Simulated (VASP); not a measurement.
Write the native input for VASP 6.6.1 that does the following.

| Item | Value |
| --- | --- |
| Task | single point |
| Functional | PBE |
| Potentials or basis | VASP PAW PBE potentials, release 64 (Tb, Mo_sv) |
| Cutoff | 690 eV |
| k mesh | 6 × 6 × 6 |
| Occupations | gaussian, width 0.1 eV |
| Spin | no spin polarisation |
| Dipole correction | no |
| Second try | not_converged |
| Further INCAR settings | ALGO = All; EDIFF = 1e-06; NBANDS = 24 |

The structure of TbMo lies in POSCAR:

```
TbMo
1.0
    0.0000000000      2.8771278636      2.8771278636
    2.8771278636      0.0000000000      2.8771278636
    2.8771278636      2.8771278636      0.0000000000
Tb Mo
1 1
Direct
    0.0000000000      0.0000000000      0.0000000000
    0.5000000000      0.5000000000      0.5000000000
```

The cell was generated, and may not be a known phase.

The input as run:

INCAR

```
SYSTEM = TbMo
PREC = Accurate ; ENCUT = 690
EDIFF = 1E-6 ; ISMEAR = 0
SIGMA = 0.1 ; LREAL = .False.
LASPH = .True. ; NELM = 300
ALGO = All ; ISIF = 2
LWAVE = .False. ; LCHARG = .True.
GGA = PE ; LVHAR = .True.
NBANDS = 24 ; GGA_COMPAT = .False.
LMAXMIX = 6 ; ISEARCH = 1
KPAR = 4
```

KPOINTS

```
Automatic mesh
0
Gamma
  6 6 6
  0 0 0
```

Potentials or basis: VASP PAW PBE potentials, release 64 (Tb, Mo_sv).

The run is started by

```console
$ cat potpaw_PBE.64/Tb/POTCAR potpaw_PBE.64/Mo_sv/POTCAR > POTCAR
$ mpirun -np 4 vasp_std > vasp.out
```

It gave:

```
Pressure               : -7.4 GPa
Band gap on the k mesh : zero (an odd number of electrons rules out a gap without spin polarisation)
```

Caveat: the cell stands under tension; spin-orbit coupling is left out, which moves the levels of the heavy elements; semilocal functionals describe open f shells poorly, which spoils levels, moments and volumes.

Run time: 99 s on 4 MPI ranks on Intel(R) Xeon(R) Platinum 8488C (Sapphire Rapids), on a shared host, peak memory 0.24 GiB a rank.
